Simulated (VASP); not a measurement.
Here is a VASP 6.6.1 calculation.

File INCAR:

```
SYSTEM = Ti3Al5
PREC = Accurate
ENCUT = 500
EDIFF = 1E-6
ISMEAR = 0
SIGMA = 0.15
LREAL = .False.
LASPH = .True.
NELM = 120
ALGO = Normal
ISIF = 2
LWAVE = .False.
LCHARG = .True.
GGA = PS
LELF = .True.
LVHAR = .True.
NBANDS = 36
GGA_COMPAT = .False.
```

KPOINTS

```
regular mesh
0
Gamma
  10 10 6
  0 0 0
```

File POSCAR:

```
Ti3Al5
1.0
    3.8832951200      0.0000000000      0.0000000000
    0.0000000000      3.8832951200      0.0000000000
    0.0000000000      0.0000000000      8.2968849545
Ti Al
3 5
Direct
   -0.0080223659     -0.0080223659      0.5000000000
    0.4812978483      0.4812978483      0.0000000000
    0.5121626445      0.5121626445      0.5000000000
   -0.0226158967      0.5184618717      0.2523516174
   -0.0226158967      0.5184618717      0.7476483826
    0.5184618717     -0.0226158967      0.2523516174
    0.5184618717     -0.0226158967      0.7476483826
    0.0341417578      0.0341417578      0.0000000000
```

Potentials or basis: VASP PAW PBE potentials, release 64 (Ti_sv, Al).

Command:

```console
$ cat potpaw_PBE.64/Ti_sv/POTCAR potpaw_PBE.64/Al/POTCAR > POTCAR
$ mpirun -np 1 vasp_std > vasp.out
```

Question: Predict the pressure.

Answer: 2.0 GPa.

Question: What does it give for the band gap on the k mesh?

Answer: Zero (an odd number of electrons rules out a gap without spin polarisation).

Forces on the atoms (eV/Å):
```
Ti   0.575  0.575  0.000
Ti   1.447  1.447  0.000
Ti  -0.854 -0.854  0.000
Al   0.964 -0.811 -0.090
Al   0.964 -0.811  0.090
Al  -0.811  0.964 -0.090
Al  -0.811  0.964  0.090
Al  -1.475 -1.475  0.000
```

Caveat: the cell differs from its parent crystal (atoms displaced along a vibrational mode); the PAW data sets were made with another functional, which shifts forces and pressure a little.

The PBEsol single point behind this (8 atoms in its input) took 9.4 min (wall time) on one MPI rank of virtual AMD Turin. The host was shared with other jobs.
